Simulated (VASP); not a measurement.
Input of a VASP 6.6.1 run:

The input INCAR:

```
SYSTEM = Li2MgH
PREC     = Accurate       ! precision mode
ENCUT    = 600            ! plane-wave cutoff, eV
EDIFF    = 1E-6           ! SCF threshold, eV
ISMEAR   = 0              ! smearing method
SIGMA    = 0.1            ! smearing width, eV
LREAL    = .False.        ! projectors in reciprocal space
LASPH    = .True.         ! aspherical terms in the spheres
NELM     = 100            ! most SCF steps
ALGO     = Normal         ! electronic algorithm
ISIF     = 3              ! what is computed and relaxed
LWAVE    = .False.        ! write WAVECAR
LCHARG   = .False.        ! write CHGCAR
GGA      = PE             ! functional
IBRION   = 2              ! ionic algorithm
NSW      = 90             ! ionic steps
EDIFFG   = -0.04          ! ionic threshold
```

KPOINTS

```
Automatic mesh
0
Gamma
  6 6 4
  0 0 0
```

The input POSCAR:

```
Li2MgH
1.0
    3.5709396000      0.0000000000      0.0000000000
   -1.7854698000      3.0925244100      0.0000000000
    0.0000000000      0.0000000000      6.3152549800
Li Mg H
2 1 1
Direct
    0.0000000000      0.0000000000      0.0000000000
    0.3333333300      0.6666666700      0.6214221800
    0.0000000000      0.0000000000      0.3964632800
    0.3333333300      0.6666666700      0.9253773600
```

Potentials or basis: VASP PAW PBE potentials, release 64 (Li_sv, Mg, H).

The run is started by

```sh
$ cat potpaw_PBE.64/Li_sv/POTCAR potpaw_PBE.64/Mg/POTCAR potpaw_PBE.64/H/POTCAR > POTCAR
$ mpirun -np 1 vasp_std > vasp.out
```

Task: Predict the relaxed volume.

Result: 16.04 Å³/atom.

Task: What does it give for the space group after relaxing (to 0.05 Å)?

Result: P3m1 (No. 156).

Task: Estimate the relaxed cell.

Result: a = 3.056 Å, b = 3.056 Å, c = 7.934 Å, α = 90.00°, β = 90.00°, γ = 120.00°.

Step by step:
| step | energy change (eV) | largest force (eV/Å) | pressure (GPa) | volume (Å³) |
| --- | --- | --- | --- | --- |
| 1 | 0.0000 | 1.6399 | 1.62 | 69.74 |
| 2 | -0.4013 | 1.3455 | 0.28 | 71.44 |
| 3 | -1.1530 | 0.4196 | -2.49 | 75.67 |
| 4 | -0.4319 | 1.2567 | -1.92 | 80.45 |
| 5 | -1.1975 | 0.5436 | -2.87 | 77.45 |
| 6 | -1.2112 | 0.4825 | -2.81 | 76.93 |
| 7 | -1.3457 | 0.5575 | -1.52 | 71.06 |
| 8 | -1.3548 | 0.5781 | -1.00 | 69.48 |
| 9 | -1.4194 | 0.5304 | -0.40 | 67.11 |
| 10 | -1.4629 | 0.3725 | 1.65 | 61.57 |
| 11 | -1.4692 | 0.3986 | 1.00 | 63.06 |
| 12 | -1.5121 | 0.1901 | 0.34 | 63.93 |
| 13 | -1.5230 | 0.1349 | -0.13 | 64.59 |
| 14 | -1.5267 | 0.0480 | -0.04 | 64.23 |
| 15 | -1.5267 | 0.0369 | -0.02 | 64.18 |

Caveat: the cutoff is under 1.25 times the usual one of these potentials, so pressure, stress and relaxed cells hold a basis-set (Pulay) error.

Run time: the PBE cell relaxation behind this (4 atoms in its input) took 2.4 min on one MPI rank of Intel Xeon Platinum 8488C (Sapphire Rapids). The host was shared with other jobs.
